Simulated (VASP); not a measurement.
A run of VASP 6.6.1 is set up as follows.

Contents of INCAR:

```
SYSTEM = InP
ALGO     = Normal         ! electronic algorithm
DIPOL    = 0.5 0.5 0.364
EDIFF    = 1E-6           ! SCF threshold, eV
ENCUT    = 400            ! plane-wave cutoff, eV
GGA      = PE             ! functional
GGA_COMPAT= .FALSE.      
IDIPOL   = 3            
ISIF     = 2              ! what is computed and relaxed
ISMEAR   = 0              ! smearing method
IVDW     = 12             ! dispersion correction
LASPH    = .TRUE.         ! aspherical terms in the spheres
LCHARG   = .FALSE.        ! write CHGCAR
LDIPOL   = .TRUE.       
LREAL    = .FALSE.        ! projectors in reciprocal space
LWAVE    = .FALSE.        ! write WAVECAR
NBANDS   = 26             ! bands
NELM     = 120            ! most SCF steps
NELMDL   = -8           
PREC     = Accurate       ! precision mode
SIGMA    = 0.05           ! smearing width, eV
```

File KPOINTS:

```
k-points
0
G
  9 9 1
  0 0 0
```

POSCAR

```
InP
1.0
    4.2024829109      0.0000000000      0.0000000000
   -2.1012414555      3.6394569599      0.0000000000
    0.0000000000      0.0000000000     18.5080513898
In P
2 2
Direct
    0.3333333333      0.6666666667      0.2703702075
    0.2222222222      0.7777777778      0.4845486540
    0.6666666667      0.3333333333      0.2431374273
    0.5555555556      0.4444444444      0.4573158739
```

Potentials or basis: VASP PAW PBE potentials, release 64 (In_d, P).

Command:

```sh
$ cat potpaw_PBE.64/In_d/POTCAR potpaw_PBE.64/P/POTCAR > POTCAR
$ mpirun -np 1 vasp_std > vasp.out
```

Question: What does it give for the largest force?

Answer: 0.238 eV/Å.

Question: What does it give for the dispersion energy per atom?

Answer: -0.187 eV.

Question: What does it give for the band gap on the k mesh?

Answer: 0.17 eV (least direct gap 0.46 eV).

Forces on the atoms (eV/Å):
```
In   0.019 -0.011  0.060
In   0.047 -0.027  0.104
P    0.134 -0.077 -0.106
P   -0.200  0.116 -0.059
```

Caveat: the cell differs from its parent crystal (layers slid over each other); semilocal functionals underestimate gaps, and a narrow one can read as zero; spin-orbit coupling is left out, which moves the levels of the heavy elements.

The PBE+D3(BJ) single point behind this (4 atoms in its input) took 3.6 min of wall time on one MPI rank of Intel Xeon 8481C. The host was shared with other jobs.
